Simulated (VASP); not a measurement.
Al3NiP4 (a cell with a defect), 8 atoms in the cell. The cell holds a defect, 8 atoms: a = 5.460 Å, b = 5.460 Å, c = 5.460 Å, α = 90.00°, β = 90.00°, γ = 90.00°. 

| Property | Result |
| --- | --- |
| Program | VASP 6.6.1 |
| Task | single point |
| Functional | PBE |
| Potentials or basis | VASP PAW PBE potentials, release 64 (Ni, Al, P) |
| Cutoff | 520 eV |
| k mesh | 1 × 1 × 1 |
| Occupations | fermi-dirac, width 0.01 eV |
| Spin | collinear spin, ferromagnetic start |
| Starting moments | [2.0, 0.0, 0.0, 0.0, 0.0, 0.0, 0.0, 0.0] μB |
| Hubbard terms | Ni d U = 4.0 eV |
| Dipole correction | no |
| k mesh for the DOS | 1 × 1 × 1 |
| Occupations for the DOS | gaussian |
| Further INCAR settings | ALGO = Normal; EDIFF = 1e-06; NBANDS = 34 |

Potentials or basis: VASP PAW PBE potentials, release 64 (Ni, Al, P).

Command:

```console
$ cat potpaw_PBE.64/Ni/POTCAR potpaw_PBE.64/Al/POTCAR potpaw_PBE.64/P/POTCAR > POTCAR
$ cp INCAR.step1 INCAR
$ mpirun -np 1 vasp_std > vasp.out
$ cp INCAR.step2 INCAR
$ mpirun -np 1 vasp_std > vasp.out
```

Hardware: 1 thread of Intel Xeon 8259CL, with other jobs on the host.

Question: Estimate the wall time of this run.

Answer: Wall time 73 s on 1 thread of Intel Xeon 8259CL (shared host), peak memory 0.3 GiB. Counts: k points 1.
